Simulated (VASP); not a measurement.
# CrO2 (P4_2/mnm) in VASP: single point with PBE+U

Aim: the single point of CrO2 with PBE+U.

Everything below comes from runs of VASP 6.6.1. Logs are shortened: lines on timing, memory, paths and dates and some standing lists are left out, and cuts for length are marked.

## 1. The cell of the first run

The structure is tetragonal, space group P4_2/mnm (No. 136). Conventional cell: a = 4.421 Å, b = 4.421 Å, c = 2.917 Å, α = 90.00°, β = 90.00°, γ = 90.00°. Cr (site symmetry mmm) has 6 O at 1.88 to 1.92 Å within 2.5 Å. O (site symmetry m2m) has 3 Cr at 1.88 to 1.92 Å and 1 O at 2.49 Å within 2.5 Å.

## 2. Single point, PBE+U

INCAR

```
SYSTEM = CrO2
PREC     = Accurate       ! precision mode
ENCUT    = 520            ! plane-wave cutoff, eV
EDIFF    = 1E-6           ! SCF threshold, eV
ISMEAR   = -1             ! smearing method
SIGMA    = 0.05           ! smearing width, eV
LREAL    = .FALSE.        ! projectors in reciprocal space
LASPH    = .TRUE.         ! aspherical terms in the spheres
NELM     = 150            ! most SCF steps
ALGO     = Normal         ! electronic algorithm
ISIF     = 2              ! what is computed and relaxed
LWAVE    = .FALSE.        ! write WAVECAR
LCHARG   = .FALSE.        ! write CHGCAR
LMAXMIX  = 4              ! l up to which the mixer works
LDAU     = .TRUE.         ! DFT+U
LDAUTYPE = 2            
LDAUL    = 2 -1           ! shell
LDAUU    = 3.5 0          ! U, eV
LDAUJ    = 0 0          
LDAUPRINT= 1            
GGA      = PE             ! functional
NBANDS   = 33             ! bands
```

KPOINTS

```
Automatic mesh
0
G
  6 6 9
  0 0 0
```

POSCAR

```
CrO2
1.0
    4.4210000000      0.0000000000      0.0000000000
    0.0000000000      4.4210000000      0.0000000000
    0.0000000000      0.0000000000      2.9170000000
Cr O
2 4
Direct
    0.0000000000      0.0000000000      0.0000000000
    0.5000000000      0.5000000000      0.5000000000
    0.3010000000      0.3010000000      0.0000000000
    0.1990000000      0.8010000000      0.5000000000
    0.6990000000      0.6990000000      0.0000000000
    0.8010000000      0.1990000000      0.5000000000
```

Potentials or basis: VASP PAW PBE potentials, release 64 (Cr_pv, O).

Launch:

```console
$ cat potpaw_PBE.64/Cr_pv/POTCAR potpaw_PBE.64/O/POTCAR > POTCAR
$ mpirun -np 1 vasp_std > vasp.out
```

OUTCAR:

```text
SYSTEM = CrO2
   PREC = Accurate
   ENCUT = 520
   EDIFF = 1E-6
   ISMEAR = -1
   LREAL = .FALSE.
   LASPH = .TRUE.
   NELM = 150
   ISIF = 2
   GGA = PE

 ion  position               nearest neighbor table
   1  0.000  0.000  0.000-   3 1.88   5 1.88   4 1.92   6 1.92   4 1.92   6 1.92
   2  0.500  0.500  0.500-   4 1.88   6 1.88   5 1.92   3 1.92   3 1.92   5 1.92
   3  0.301  0.301  0.000-   1 1.88   2 1.92   2 1.92
   4  0.199  0.801  0.500-   2 1.88   1 1.92   1 1.92
   5  0.699  0.699  0.000-   1 1.88   2 1.92   2 1.92
   6  0.801  0.199  0.500-   2 1.88   1 1.92   1 1.92

  LATTYP: Found a simple tetragonal cell.
 ALAT       =     4.4210000000
 C/A-ratio  =     0.6598054739

  Lattice vectors:

 A1 = (   4.4210000000,   0.0000000000,   0.0000000000)
 A2 = (   0.0000000000,   4.4210000000,   0.0000000000)
 A3 = (   0.0000000000,   0.0000000000,   2.9170000000)

Analysis of symmetry for initial positions (statically):
=====================================================================
 Subroutine PRICEL returns:
 Original cell was already a primitive cell.

 Routine SETGRP: Setting up the symmetry group for a
 simple tetragonal supercell.

 Subroutine GETGRP returns: Found 16 space group operations
 (whereof  8 operations were pure point group operations)
 out of a pool of 16 trial point group operations.

The static configuration has the point symmetry D_2h.
 The point group associated with its full space group is D_4h.

Analysis of symmetry for dynamics (positions and initial velocities):
=====================================================================
 Subroutine PRICEL returns:
 Original cell was already a primitive cell.

 Routine SETGRP: Setting up the symmetry group for a
 simple tetragonal supercell.

 Subroutine GETGRP returns: Found 16 space group operations
 (whereof  8 operations were pure point group operations)
 out of a pool of 16 trial point group operations.

The dynamic configuration has the point symmetry D_2h.
 The point group associated with its full space group is D_4h.

[... 186 lines left out ...]

  0.5060  0.0000 -0.1039  0.0000  0.0000
  0.0000  0.3973  0.0000 -0.0498  0.0000
 -0.1039  0.0000  0.4447  0.0000  0.0000
  0.0000 -0.0498  0.0000  0.3973  0.0000
  0.0000  0.0000  0.0000  0.0000  0.2786

spin component  2

  0.5060  0.0000 -0.1039  0.0000  0.0000
  0.0000  0.3973  0.0000 -0.0498  0.0000
 -0.1039  0.0000  0.4447  0.0000  0.0000
  0.0000 -0.0498  0.0000  0.3973  0.0000
  0.0000  0.0000  0.0000  0.0000  0.2786

 occupancies and eigenvectors

  o =  0.2786  v =  0.0000  0.0000 -0.0000  0.0000 -1.0000  0.0000  0.0000  0.0000  0.0000  0.0000      0.0000  0.0000  0.0000  0.0000  0.0000  0.0000  0.0000  0.0000  0.0000  0.0000
  o =  0.2786  v =  0.0000  0.0000  0.0000  0.0000  0.0000  0.0000  0.0000 -0.0000  0.0000 -1.0000      0.0000  0.0000  0.0000  0.0000  0.0000  0.0000  0.0000  0.0000  0.0000  0.0000
  o =  0.3476  v =  0.0000 -0.7071  0.0000 -0.7071 -0.0000  0.0000  0.0000  0.0000  0.0000  0.0000      0.0000  0.0000  0.0000  0.0000  0.0000  0.0000  0.0000  0.0000  0.0000  0.0000
  o =  0.3476  v =  0.0000  0.0000  0.0000  0.0000  0.0000  0.0000 -0.7071  0.0000 -0.7071 -0.0000      0.0000  0.0000  0.0000  0.0000  0.0000  0.0000  0.0000  0.0000  0.0000  0.0000
  o =  0.3670  v =  0.0000  0.0000  0.0000  0.0000  0.0000 -0.5987  0.0000 -0.8010  0.0000  0.0000      0.0000  0.0000  0.0000  0.0000  0.0000  0.0000  0.0000  0.0000  0.0000  0.0000
  o =  0.3670  v = -0.5987  0.0000 -0.8010  0.0000  0.0000  0.0000  0.0000  0.0000  0.0000  0.0000      0.0000  0.0000  0.0000  0.0000  0.0000  0.0000  0.0000  0.0000  0.0000  0.0000
  o =  0.4471  v =  0.0000  0.0000  0.0000  0.0000  0.0000  0.0000 -0.7071  0.0000  0.7071 -0.0000      0.0000  0.0000  0.0000  0.0000  0.0000  0.0000  0.0000  0.0000  0.0000  0.0000
  o =  0.4471  v =  0.0000 -0.7071  0.0000  0.7071 -0.0000  0.0000  0.0000  0.0000  0.0000  0.0000      0.0000  0.0000  0.0000  0.0000  0.0000  0.0000  0.0000  0.0000  0.0000  0.0000
  o =  0.5837  v = -0.8010  0.0000  0.5987  0.0000 -0.0000  0.0000  0.0000  0.0000  0.0000  0.0000      0.0000  0.0000  0.0000  0.0000  0.0000  0.0000  0.0000  0.0000  0.0000  0.0000
  o =  0.5837  v =  0.0000  0.0000  0.0000  0.0000  0.0000 -0.8010  0.0000  0.5987  0.0000 -0.0000      0.0000  0.0000  0.0000  0.0000  0.0000  0.0000  0.0000  0.0000  0.0000  0.0000

 number of electron      48.0000026 magnetization

 Free energy of the ion-electron system (eV)
  ---------------------------------------------------
  ext. energy  EPLUGINS =         0.00000000
  ---------------------------------------------------
  free energy    TOTEN  =       -40.76418615 eV

  energy without entropy =      -40.68066912  energy(sigma->0) =      -40.72242764

 E-fermi :   5.9016     XC(G=0): -11.9509

 val. band max:        5.8872097178   @ k =   0.5000   0.3333   0.3333
 cond. band min:       5.9110617884   @ k =   0.3333   0.0000   0.4444
 fundamental gap:      0.0238520706
 Fermi energy:         5.9015772771

 k-point     1 :       0.0000    0.0000    0.0000
  band No.  band energies     occupation
      1     -38.6526      2.00000
      2     -38.6526      2.00000
      3     -38.2873      2.00000
      4     -38.2769      2.00000
      5     -38.2769      2.00000
      6     -38.2723      2.00000
[... 853 lines left out ...]
     32       9.9952      0.00000
     33      11.4866      0.00000

 [... further k-points ...]
[... 5 lines left out ...]
  --------------------------------------------------------------------------------------
  -------------------------------------------------------------------------------------
  Total        1.9674800      1.9674800     -3.0078245      0.0000000      0.0000000      0.0000000
  in kB       55.2896003     55.2896003    -84.5250858      0.0000000      0.0000000      0.0000000
  external PRESSURE =       8.6847050 kB  Pullay stress =       0.0000000 kB

 VOLUME and BASIS-vectors are now :
 -----------------------------------------------------------------------------
  energy-cutoff  :      520.00
  volume of cell :       57.01
      direct lattice vectors                 reciprocal lattice vectors
     4.421000000  0.000000000  0.000000000     0.226193169  0.000000000  0.000000000
     0.000000000  4.421000000  0.000000000     0.000000000  0.226193169  0.000000000
     0.000000000  0.000000000  2.917000000     0.000000000  0.000000000  0.342817964

 POSITION                                       TOTAL-FORCE (eV/Angst)
 -----------------------------------------------------------------------------------
      0.00000      0.00000      0.00000         0.000000      0.000000      0.000000
      2.21050      2.21050      1.45850         0.000000      0.000000      0.000000
      1.33072      1.33072      0.00000        -0.472210     -0.472210      0.000000
      0.87978      3.54122      1.45850         0.472210     -0.472210      0.000000
      3.09028      3.09028      0.00000         0.472210      0.472210      0.000000
      3.54122      0.87978      1.45850        -0.472210      0.472210      0.000000
 -----------------------------------------------------------------------------------
    total drift:                                0.000000      0.000000      0.000000

  FREE ENERGIE OF THE ION-ELECTRON SYSTEM (eV)
  ---------------------------------------------------
  free  energy   TOTEN  =       -40.7641861528 eV

  energy  without entropy=      -40.6806691178  energy(sigma->0) =      -40.72242764
```

stdout:

```text
POSCAR found type information on POSCAR CrO
 POSCAR found :  2 types and       6 ions
 scaLAPACK will be used
 LDA part: xc-table for (Slater+PW92), standard interpolation
 POSCAR, INCAR and KPOINTS ok, starting setup
 FFT: planning ... GRIDC
 FFT: planning ... GRID_SOFT
 FFT: planning ... GRID
 WAVECAR not read
 entering main loop
```

It took 69 s on 1 thread of Intel Xeon 6975P-C (Granite Rapids), shared host; peak memory 0.21 GiB.

What came out:

```yaml
Free_energy: -40.7642 eV
Pressure: 0.9 GPa
Largest_force: 0.668 eV/Å
Band_gap_on_the_k_mesh: zero (bands 24 and 25 overlap by 0.47 eV)
```

Forces in eV/Å, atoms in the order of the input:
```
Cr   0.000  0.000  0.000
Cr   0.000  0.000  0.000
O   -0.472 -0.472  0.000
O    0.472 -0.472  0.000
O    0.472  0.472  0.000
O   -0.472  0.472  0.000
```

Levels at points of the mesh, in eV from the Fermi level:
| k point | band 22 | band 23 | band 24 | band 25 | band 26 | band 27 |
| --- | --- | --- | --- | --- | --- | --- |
| (0.00, 0.00, 0.00) | -1.11 | -1.05 | -0.54 | -0.36 | -0.36 | 0.09 |
| (0.50, 0.00, 0.00) | -1.89 | -0.36 | -0.36 | 0.29 | 0.29 | 1.29 |
| (0.50, 0.50, 0.00) | -2.46 | -0.97 | -0.97 | -0.34 | -0.34 | 1.66 |

Eigenvalues of the final occupation matrices:
```csv
site,spin,trace,eigenvalues
site 1 d,1,2.02,0.28 0.35 0.37 0.45 0.58
site 1 d,2,2.02,0.28 0.35 0.37 0.45 0.58
site 2 d,1,2.02,0.28 0.35 0.37 0.45 0.58
site 2 d,2,2.02,0.28 0.35 0.37 0.45 0.58
```

Caveat: the stress differs along the axes, from -8 to 6 GPa; the run has no spin polarisation; U without spin polarisation on a metal has little footing. Spin polarisation is off, so any magnetic state and its effect on volume and gap are missing.

The gap in the log of VASP goes by the Fermi energy; the results here count the filled bands.